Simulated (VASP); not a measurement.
# Si (P6_3/mmc) in VASP: further runs

Si is run at these levels: r2SCAN; tasks: single point.

All numbers are computed with VASP 6.6.1; they aren't measurements. Logs are shortened: lines on timing, memory, paths and dates and some standing lists are left out, and cuts for length are marked.

### Step 1. The cell of the first run

The structure is hexagonal, space group P6_3/mmc (No. 194). Conventional cell: a = 3.679 Å, b = 3.679 Å, c = 6.088 Å, α = 90.00°, β = 90.00°, γ = 120.00°. Si (site symmetry 3m) has 4 Si at 2.26 to 2.28 Å within 3.0 Å.

This isn't the form of Si at room conditions, which is diamond.

### Step 2. Single point, r2SCAN (strain -0.040 along x and y, -0.040 along z)

POSCAR

```
Si
1.0
    3.6786320249      0.0000000000      0.0000000000
   -1.8393160125      3.1857887847      0.0000000000
    0.0000000000      0.0000000000      6.0881471282
Si
4
Direct
    0.3333333333      0.6666666667      0.0630908785
    0.6666666667      0.3333333333      0.5630908785
    0.3333333333      0.6666666667      0.4369091215
    0.6666666667      0.3333333333      0.9369091215
```

INCAR.step1

```
SYSTEM = Si
  ALGO = Normal
  EDIFF = 1E-4
  ENCUT = 520
  GGA = PE
  ISMEAR = 0
  LASPH = .True.
  LCHARG = .False.
  LREAL = .False.
  LWAVE = .True.
  NBANDS = 16
  NELM = 100
  PREC = Accurate
  SIGMA = 0.05
```

INCAR.step2

```
SYSTEM = Si
  ALGO = Normal
  EDIFF = 1E-6
  ENCUT = 520
  ISIF = 2
  ISMEAR = 0
  ISTART = 1
  LASPH = .True.
  LCHARG = .False.
  LMIXTAU = .True.
  LREAL = .False.
  LWAVE = .False.
  METAGGA = R2SCAN
  NBANDS = 16
  NELM = 100
  PREC = Accurate
  SIGMA = 0.05
```

KPOINTS

```
k-points
0
Gamma
  12 12 4
  0 0 0
```

Potentials or basis: VASP PAW PBE potentials, release 64 (Si).

Command:

```bash
> cat potpaw_PBE.64/Si/POTCAR > POTCAR
> cp INCAR.step1 INCAR
> mpirun -np 1 vasp_std > vasp.out
> cp INCAR.step2 INCAR
> mpirun -np 1 vasp_std > vasp.out
```

OUTCAR:

```text
SYSTEM = Si
   EDIFF = 1E-6
   ENCUT = 520
   ISIF = 2
   ISMEAR = 0
   ISTART = 1
   LASPH = .True.
   LREAL = .False.
   METAGGA = R2SCAN
   NELM = 100
   PREC = Accurate

 ion  position               nearest neighbor table
   1  0.333  0.667  0.063-   4 2.26   4 2.26   4 2.26   3 2.28
   2  0.667  0.333  0.563-   3 2.26   3 2.26   3 2.26   4 2.28
   3  0.333  0.667  0.437-   2 2.26   2 2.26   2 2.26   1 2.28
   4  0.667  0.333  0.937-   1 2.26   1 2.26   1 2.26   2 2.28

  LATTYP: Found a hexagonal cell.
 ALAT       =     3.6786320249
 C/A-ratio  =     1.6550030248

  Lattice vectors:

 A1 = (   3.6786320249,   0.0000000000,   0.0000000000)
 A2 = (  -1.8393160125,   3.1857887847,   0.0000000000)
 A3 = (   0.0000000000,   0.0000000000,   6.0881471282)

Analysis of symmetry for initial positions (statically):
=====================================================================
 Subroutine PRICEL returns:
 Original cell was already a primitive cell.

 Routine SETGRP: Setting up the symmetry group for a
 hexagonal supercell.

 Subroutine GETGRP returns: Found 24 space group operations
 (whereof 12 operations were pure point group operations)
 out of a pool of 24 trial point group operations.

The static configuration has the point symmetry D_3d.
 The point group associated with its full space group is D_6h.

Analysis of symmetry for dynamics (positions and initial velocities):
=====================================================================
 Subroutine PRICEL returns:
 Original cell was already a primitive cell.

 Routine SETGRP: Setting up the symmetry group for a
 hexagonal supercell.

 Subroutine GETGRP returns: Found 24 space group operations
 (whereof 12 operations were pure point group operations)
 out of a pool of 24 trial point group operations.

The dynamic configuration has the point symmetry D_3d.
 The point group associated with its full space group is D_6h.

 Subroutine INISYM returns: Found 24 space group operations
 (whereof 12 operations are pure point group operations),
 and found     1 'primitive' translations

----------------------------------------------------------------------------------------

                                     Primitive cell

  volume of cell :      71.3491

  direct lattice vectors                    reciprocal lattice vectors
     3.678632025  0.000000000  0.000000000     0.271840182  0.156947002  0.000000000
    -1.839316013  3.185788785  0.000000000     0.000000000  0.313894005  0.000000000
     0.000000000  0.000000000  6.088147128     0.000000000  0.000000000  0.164253586

  length of vectors
     3.678632025  3.678632025  6.088147128     0.313894005  0.313894005  0.164253586

  position of ions in fractional coordinates (direct lattice)
     0.333333333  0.666666667  0.063090878
     0.666666667  0.333333333  0.563090878
     0.333333333  0.666666667  0.436909122
     0.666666667  0.333333333  0.936909122

  ion indices of the primitive-cell ions
   primitive index   ion index
                 1           1
                 2           2
                 3           3
                 4           4

----------------------------------------------------------------------------------------

 KPOINTS: k-points

Automatic generation of k-mesh.
 Grid dimensions read from file:
 generate k-points for:   12   12    4

 Generating k-lattice:

  Cartesian coordinates                     Fractional coordinates (reciprocal lattice)
     0.022653349  0.013078917  0.000000000     0.083333333  0.000000000  0.000000000
     0.000000000  0.026157834  0.000000000     0.000000000  0.083333333  0.000000000
     0.000000000  0.000000000  0.041063397     0.000000000  0.000000000  0.250000000

  Length of vectors
     0.026157834  0.026157834  0.041063397

  Shift w.r.t. Gamma in fractional coordinates (k-lattice)
     0.000000000  0.000000000  0.000000000

 Subroutine IBZKPT returns following result:
 ===========================================

 Found     57 irreducible k-points:

 Following reciprocal coordinates:
            Coordinates               Weight
  0.000000  0.000000  0.000000      1.000000
  0.083333 -0.000000  0.000000      6.000000
  0.166667  0.000000  0.000000      6.000000
  0.250000  0.000000  0.000000      6.000000
  0.333333  0.000000  0.000000      6.000000
  0.416667  0.000000  0.000000      6.000000
[... 16 lines left out ...]
  0.250000  0.000000  0.250000     12.000000
  0.333333  0.000000  0.250000     12.000000
 [... further k-points ...]
   k-points           NKPTS =     57   k-points in BZ     NKDIM =     57   number of bands    NBANDS=     16
   number of dos      NEDOS =    301   number of ions     NIONS =      4
   total plane-waves  NPLWV =  37632
   dimension x,y,z NGX =    28 NGY =   28 NGZ =   48
   dimension x,y,z NGXF=    56 NGYF=   56 NGZF=   96
   ions per type =               4
   NGX,Y,Z   is equivalent  to a cutoff of  12.65, 12.65, 13.11 a.u.
   NGXF,Y,Z  is equivalent  to a cutoff of  25.31, 25.31, 26.21 a.u.
 SYSTEM =  Si
   PREC   = accura    normal or accurate (medium, high low for compatibility)
   ISTART =      1    job   : 0-new  1-cont  2-samecut
   ICHARG =      0    charge: 1-file 2-atom 10-const
   ISPIN  =      1    spin polarized calculation?
   LNONCOLLINEAR =      F non collinear calculations
   LSORBIT =      F    spin-orbit coupling
   LASPH  =      T    aspherical Exc in radial PAW
   ENCUT  =  520.0 eV  38.22 Ry    6.18 a.u.   6.84  6.84 11.32*2*pi/ulx,y,z
   NELM   =    100;   NELMIN=  2; NELMDL=  0     # of ELM steps
   EDIFF  = 0.1E-05   stopping-criterion for ELM
   LREAL  =      F    real-space projection
   EDIFFG = 0.1E-04   stopping-criterion for IOM
   NSW    =      0    number of steps for IOM
   IBRION =     -1    ionic relax: 0-MD 1-quasi-New 2-CG
   NFREE  =      0    steps in history (QN), initial steepest desc. (CG)
   ISIF   =      2    stress and relaxation
   ISYM   =      2    0-nonsym 1-usesym 2-fastsym
   POTIM  = 0.5000    time-step for ionic-motion
   TEBEG  =    0.0;   TEEND  =   0.0 temperature during run
   PSTRESS=    0.0 pullay stress
   NELECT =      16.0000    total number of electrons
   NUPDOWN=      -1.0000    fix difference up-down
   EMIN   =  10.00;   EMAX   =-10.00  energy-range for DOS
   EFERMI =   0.00;   METHOD = LEGACY
   ISMEAR =     0;   SIGMA  =   0.05  broadening in eV -4-tet -1-fermi 0-gaus
   EFERMI_NEDOS =   21; number of points for ismear=-14 and -15
   IALGO  =     38    algorithm
   IMIX   =      4    mixing-type and parameters
     AMIX     =   0.40;   BMIX     =  1.00
     AMIX_MAG =   1.60;   BMIX_MAG =  1.00
  volume/ion in A,a.u.               =      17.84       120.37
  Fermi-wavevector in a.u.,A,eV,Ry     =   0.994608  1.879537 13.459500  0.989245
  Thomas-Fermi vector in A             =   2.126571
   LORBIT       =      0    0 simple, 1 ext, 2 COOP (PROOUT), +10 PAW based schemes
   METAGGA = R2SCAN    functional components
   LHFCALC =     F    Hartree Fock is set to
   AEXX    =    0.0000 exact exchange contribution
   IVDW    =     0    specifies the selected vdW correction
   LEPSILON=     F    determine dielectric tensor
   LRPA    =     F    only Hartree local field effects (RPA)
 non-spin polarized calculation
 Gauss-broadening in eV      SIGMA  =   0.05
  energy-cutoff  :      520.00
  volume of cell :       71.35
 maximum number of plane-waves:      1941
 NGX is ok and might be reduce to    28
   NGX = 13   NGY = 13   NGZ = 23

 number of electron      16.0000001 magnetization

 Free energy of the ion-electron system (eV)
  ---------------------------------------------------
  ext. energy  EPLUGINS =         0.00000000
  ---------------------------------------------------
  free energy    TOTEN  =       -34.66508160 eV

  energy without entropy =      -34.66508160  energy(sigma->0) =      -34.66508160

 E-fermi :   7.4829     XC(G=0): -10.3207

 val. band max:        7.3217400410   @ k =   0.0000   0.0000   0.0000
 cond. band min:       7.6470287906   @ k =   0.5000   0.0000   0.0000
 fundamental gap:      0.3252887496
 Fermi energy:         7.4828873631

 k-point     1 :       0.0000    0.0000    0.0000
  band No.  band energies     occupation
      1      -6.4311      2.00000
      2      -3.7082      2.00000
      3      -0.9268      2.00000
      4       5.5094      2.00000
      5       5.5094      2.00000
      6       6.8544      2.00000
[... 8 lines left out ...]
     15      13.0212      0.00000
     16      13.4412      0.00000

 k-point     2 :       0.0833   -0.0000    0.0000
  band No.  band energies     occupation
      1      -6.3369      2.00000
      2      -3.6126      2.00000
      3      -0.8645      2.00000
      4       4.7739      2.00000
      5       5.3022      2.00000
      6       6.7095      2.00000
[... 8 lines left out ...]
     15      12.8888      0.00000
     16      13.2736      0.00000

 k-point     3 :       0.1667    0.0000    0.0000
  band No.  band energies     occupation
      1      -6.0563      2.00000
      2      -3.3272      2.00000
      3      -0.7009      2.00000
      4       3.4103      2.00000
      5       4.8503      2.00000
      6       5.4074      2.00000
[... 8 lines left out ...]
     15      13.1248      0.00000
     16      13.1992      0.00000

 k-point     4 :       0.2500    0.0000    0.0000
  band No.  band energies     occupation
      1      -5.5972      2.00000
      2      -2.8588      2.00000
      3      -0.5547      2.00000
      4       2.1358      2.00000
      5       3.9513      2.00000
      6       4.3811      2.00000
[... 8 lines left out ...]
     15      13.6353      0.00000
     16      14.5577      0.00000
[... 324 lines left out ...]
 k-point    22 :       0.1667    0.0000    0.2500
  band No.  band energies     occupation
      1      -5.8232      2.00000
      2      -4.1030      2.00000
      3       0.4674      2.00000
      4       3.6459      2.00000
      5       4.4878      2.00000
      6       5.0391      2.00000
[... 8 lines left out ...]
     15      13.1625      0.00000
     16      13.7431      0.00000

 k-point    23 :       0.2500    0.0000    0.2500
  band No.  band energies     occupation
      1      -5.3656      2.00000
      2      -3.6507      2.00000
      3       0.4834      2.00000
      4       2.5102      2.00000
      5       3.1980      2.00000
      6       4.5727      2.00000
[... 8 lines left out ...]
     15      13.8382      0.00000
     16      14.1744      0.00000

 k-point    24 :       0.3333    0.0000    0.2500
  band No.  band energies     occupation
      1      -4.7516      2.00000
      2      -3.0545      2.00000
      3      -0.1245      2.00000
      4       1.8203      2.00000
      5       2.2567      2.00000
      6       4.1988      2.00000
[... 8 lines left out ...]
     15      15.0352      0.00000
     16      15.5279      0.00000

 [... further k-points ...]
[... 5 lines left out ...]
  --------------------------------------------------------------------------------------
  -------------------------------------------------------------------------------------
  Total        6.6528372      6.6528372      6.7468604     -0.0000000     -0.0000000      0.0000000
  in kB      149.3925758    149.3925758    151.5039105     -0.0000000     -0.0000000      0.0000000
  external PRESSURE =     150.0963540 kB  Pullay stress =       0.0000000 kB

 VOLUME and BASIS-vectors are now :
 -----------------------------------------------------------------------------
  energy-cutoff  :      520.00
  volume of cell :       71.35
      direct lattice vectors                 reciprocal lattice vectors
     3.678632025  0.000000000  0.000000000     0.271840182  0.156947002  0.000000000
    -1.839316013  3.185788785  0.000000000     0.000000000  0.313894005  0.000000000
     0.000000000  0.000000000  6.088147128     0.000000000  0.000000000  0.164253586

 POSITION                                       TOTAL-FORCE (eV/Angst)
 -----------------------------------------------------------------------------------
     -0.00000      2.12386      0.38411        -0.000000     -0.000000      0.058805
      1.83932      1.06193      3.42818        -0.000000     -0.000000      0.058805
     -0.00000      2.12386      2.65997         0.000000      0.000000     -0.058805
      1.83932      1.06193      5.70404         0.000000      0.000000     -0.058805
 -----------------------------------------------------------------------------------
    total drift:                               -0.000000      0.000000     -0.000000

  FREE ENERGIE OF THE ION-ELECTRON SYSTEM (eV)
  ---------------------------------------------------
  free  energy   TOTEN  =       -34.6650816036 eV

  energy  without entropy=      -34.6650815976  energy(sigma->0) =      -34.66508160
```

Wall time 2.3 min (1 thread of AMD EPYC 9R45 (Zen 5), shared host); peak memory 0.18 GiB.

Results:

```
Free energy            : -34.6651 eV
Pressure               : 15.0 GPa
Largest force          : 0.059 eV/Å
Band gap on the k mesh : 0.33 eV (least direct gap 1.72 eV)
```

Forces on the atoms (eV/Å):
```
Si   0.000  0.000  0.059
Si   0.000  0.000  0.059
Si   0.000  0.000 -0.059
Si   0.000  0.000 -0.059
```

Levels at points of the mesh, in eV from the valence-band top:
```
           k point  band 4  band 5  band 6  band 7  band 8  band 9  band 10  band 11  band 12  band 13
(0.00, 0.00, 0.00)   -1.81   -1.81   -0.47    0.00    0.00    1.72     2.07     2.07     2.61     4.53
(0.50, 0.00, 0.00)   -6.63   -5.50   -3.63   -3.61   -1.71    0.33     2.75     3.08     3.20     5.28
(0.00, 0.00, 0.50)   -4.75   -1.12   -1.12   -1.12   -1.12    2.48     2.48     3.15     3.15     3.15
(0.50, 0.00, 0.50)   -8.18   -2.89   -2.89   -2.87   -2.87    1.12     1.12     1.63     1.63     6.17
```

Caveat: the cell differs from its parent crystal (strain -0.040 along x and y, -0.040 along z); the cell stands under pressure; the PAW data sets were made with another functional, which shifts forces and pressure a little. A k mesh can miss the band edges.

### Step 3. Single point, r2SCAN (strain -0.080 along x and y, +0.080 along z)

POSCAR

```
Si
1.0
    3.5253556905      0.0000000000      0.0000000000
   -1.7626778453      3.0530475854      0.0000000000
    0.0000000000      0.0000000000      6.8491655192
Si
4
Direct
    0.3333333333      0.6666666667      0.0630908785
    0.6666666667      0.3333333333      0.5630908785
    0.3333333333      0.6666666667      0.4369091215
    0.6666666667      0.3333333333      0.9369091215
```

INCAR.step1

```
SYSTEM = Si
PREC     = Accurate       ! precision mode
ENCUT    = 520            ! plane-wave cutoff, eV
ISMEAR   = 0              ! smearing method
SIGMA    = 0.05           ! smearing width, eV
LREAL    = .False.        ! projectors in reciprocal space
LASPH    = .True.         ! aspherical terms in the spheres
NELM     = 100            ! most SCF steps
NBANDS   = 16             ! bands
GGA      = PE             ! functional
ALGO     = Normal         ! electronic algorithm
EDIFF    = 1E-4           ! SCF threshold, eV
LWAVE    = .True.         ! write WAVECAR
LCHARG   = .False.        ! write CHGCAR
```

INCAR.step2

```
SYSTEM = Si
PREC     = Accurate       ! precision mode
ENCUT    = 520            ! plane-wave cutoff, eV
EDIFF    = 1E-6           ! SCF threshold, eV
ISMEAR   = 0              ! smearing method
SIGMA    = 0.05           ! smearing width, eV
LREAL    = .False.        ! projectors in reciprocal space
LASPH    = .True.         ! aspherical terms in the spheres
NELM     = 100            ! most SCF steps
ALGO     = Normal         ! electronic algorithm
ISIF     = 2              ! what is computed and relaxed
LWAVE    = .False.        ! write WAVECAR
LCHARG   = .False.        ! write CHGCAR
METAGGA  = R2SCAN         ! meta-GGA
LMIXTAU  = .True.       
NBANDS   = 16             ! bands
ISTART   = 1
```

KPOINTS

```
Automatic mesh
0
Gamma
  12 12 4
  0 0 0
```

Potentials or basis: VASP PAW PBE potentials, release 64 (Si).

Command:

```bash
> cat potpaw_PBE.64/Si/POTCAR > POTCAR
> cp INCAR.step1 INCAR
> mpirun -np 1 vasp_std > vasp.out
> cp INCAR.step2 INCAR
> mpirun -np 1 vasp_std > vasp.out
```

It took 2.8 min on 1 thread of AMD EPYC 9R45 (Zen 5), shared host; peak memory 0.18 GiB.

The run converged. Its results:

```
Free energy            : -33.8316 eV
Pressure               : 13.5 GPa
Largest force          : 1.676 eV/Å
Band gap on the k mesh : zero (bands 8 and 9 overlap by 0.23 eV)
```

Forces on the atoms (eV/Å):
```
Si   0.000  0.000  1.676
Si   0.000  0.000  1.676
Si   0.000  0.000 -1.676
Si   0.000  0.000 -1.676
```

Stress tensor (GPa, compression positive):
```
 26.02   0.00   0.00
  0.00  26.02   0.00
  0.00   0.00 -11.43
```

Levels at points of the mesh, in eV from the Fermi level:
| k point | band 5 | band 6 | band 7 | band 8 | band 9 | band 10 | band 11 | band 12 |
| --- | --- | --- | --- | --- | --- | --- | --- | --- |
| (0.00, 0.00, 0.00) | -0.75 | -0.75 | -0.17 | 0.21 | 0.21 | 3.12 | 3.12 | 3.58 |
| (0.50, 0.00, 0.00) | -4.95 | -3.19 | -2.84 | -1.79 | 1.16 | 2.56 | 2.62 | 2.78 |
| (0.00, 0.00, 0.50) | -0.34 | -0.34 | -0.34 | -0.34 | 3.52 | 3.52 | 3.79 | 3.79 |
| (0.50, 0.00, 0.50) | -3.16 | -3.16 | -2.39 | -2.39 | 0.56 | 0.56 | 1.76 | 1.76 |

Caveat: the cell differs from its parent crystal (strain -0.080 along x and y, +0.080 along z); the cell stands under pressure; semilocal functionals underestimate gaps, so a narrow gap can read as zero; the PAW data sets were made with another functional, which shifts forces and pressure a little.

(Part 1 of 2 ends here.)
